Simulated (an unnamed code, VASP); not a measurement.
KBr in VASP and in the unnamed code

Contents of POSCAR:

```
KBr
1.0
    0.0878544637      3.3283502496      3.3283502496
    3.3283502496      0.0878544637      3.3283502496
    3.3283502496      3.3283502496      0.0878544637
K Br
1 1
Direct
    0.0000000000      0.0000000000      0.0000000000
    0.5000000000      0.5000000000      0.5000000000
```

The input INCAR.step1:

```
ALGO = Normal
EDIFF = 1E-4
ENCUT = 520
GGA = PE
ISMEAR = 0
LASPH = True
LCHARG = False
LREAL = False
LWAVE = True
NBANDS = 15
NELM = 100
PREC = Accurate
SIGMA = 0.01
```

INCAR.step2

```
ALGO = Normal
EDIFF = 1E-6
ENCUT = 520
ISIF = 2
ISMEAR = 0
ISTART = 1
LASPH = True
LCHARG = False
LMIXTAU = True
LREAL = False
LWAVE = False
METAGGA = R2SCAN
NBANDS = 15
NELM = 100
PREC = Accurate
SIGMA = 0.01
```

KPOINTS

```
k-points
0
Gamma
  6 6 6
```

Input for the unnamed code:

```yaml
crystal:
  lattice:
    - [0.0878544637, 3.3283502496, 3.3283502496]
    - [3.3283502496, 0.0878544637, 3.3283502496]
    - [3.3283502496, 3.3283502496, 0.0878544637]
  atoms:
    - { symbol: K, position: [0.0, 0.0, 0.0] }
    - { symbol: Br, position: [0.5, 0.5, 0.5] }
kpoints:
  mp_grid: { grid: [6, 6, 6] }
  band_path:
    path:
      - [0.0, 0.0, 0.0]
      - [0.5, 0.0, 0.5]
      - [0.625, 0.25, 0.625]
      - [0.375, 0.375, 0.75]
      - [0.5, 0.5, 0.5]
      - [0.5, 0.25, 0.75]
    npoints: 1
hamiltonian:
  xc: r2scan
scf:
  occupations: { method: fixed }
  n_extra_bands: 4
output:
  forces: true
  stress: true
  eigenvalues: true
```

Change from the starting cell: epitaxial_111 strain -1.9%.

Alike in both runs: task single point; functional r2SCAN; k mesh 6 × 6 × 6; no spin polarisation.

|  | VASP | unnamed code |
| --- | --- | --- |
| version | VASP 6.6.1 | unnamed code |
| potentials or method | VASP PAW PBE potentials, release 64 (K_sv, Br) | plane waves, PAW |
| plane-wave cutoff (eV) | 520 | 500 |
| occupations | gaussian, width 0.01 eV | fixed |
| valence electrons in the cell | 16 | 16 |

|  | VASP | unnamed code | unnamed code less VASP |
| --- | --- | --- | --- |
| gap on the k mesh at the Fermi level (eV) | 5.08 | 5.08 | -0.002 |
| pressure (GPa) | 0.3 | 0.3 | 0.00 |
| traceless stress, the component that is largest in VASP (GPa) | -0.15 | -0.15 | -0.001 |

VASP's potentials were made for PBE, not for r2SCAN.
